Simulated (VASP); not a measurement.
Wanted: the native input for a VASP 6.6.1 run.

```yaml
Task: single point
Functional: PBE
Dispersion: D4
Potentials_or_basis: VASP PAW PBE potentials, release 64 (O, C, H)
Cutoff: 520 eV
k_mesh: 1 × 1 × 1
Occupations: gaussian, width 0.005 eV
Spin: no spin polarisation
Dipole_correction: no
Further_INCAR_settings: ALGO = Normal; EDIFF = 1e-06; NBANDS = 17; NELMDL = -8
```

The structure of O2CH2 lies in POSCAR:

```
H2CO2
1.0
   12.6897444414      0.0000000000      0.0000000000
    0.0000000000     13.1897444414      0.0000000000
    0.0000000000      0.0000000000     13.6897444414
O C H
2 1 2
Direct
    0.5355372600      0.4988879000      0.4356316500
    0.4986836000      0.4094148200      0.5707088200
    0.4954191900      0.4883150500      0.5271778200
    0.5247817700      0.5684804400      0.4138650300
    0.4600623300      0.5592739300      0.5565533000
```

One way to write it, as run:

INCAR

```
PREC = Accurate ; ENCUT = 520
EDIFF = 1E-6 ; ISMEAR = 0
SIGMA = 0.005 ; LREAL = F
LASPH = T ; NELM = 120
ALGO = Normal ; ISIF = 2
LWAVE = F ; LCHARG = T
GGA = PE ; IVDW = 13
LELF = T ; LVHAR = T
NBANDS = 17 ; GGA_COMPAT = F
NELMDL = -8
```

KPOINTS

```
regular mesh
0
Gamma
  1 1 1
```

Potentials or basis: VASP PAW PBE potentials, release 64 (O, C, H).

Command:

```console
$ cat potpaw_PBE.64/O/POTCAR potpaw_PBE.64/C/POTCAR potpaw_PBE.64/H/POTCAR > POTCAR
$ mpirun -np 1 vasp_gam > vasp.out
```

It gave:

```json
{
 "Largest force": "0.543 eV/Å",
 "Gap between the frontier levels": "5.28 eV",
 "Dispersion energy per atom": "-0.009 eV"
}
```

Run time: 3.5 min on 1 thread of Intel(R) Xeon(R) Platinum 8375C CPU @ 2.90GHz (Ice Lake), on a shared host, peak memory 1.6 GiB.
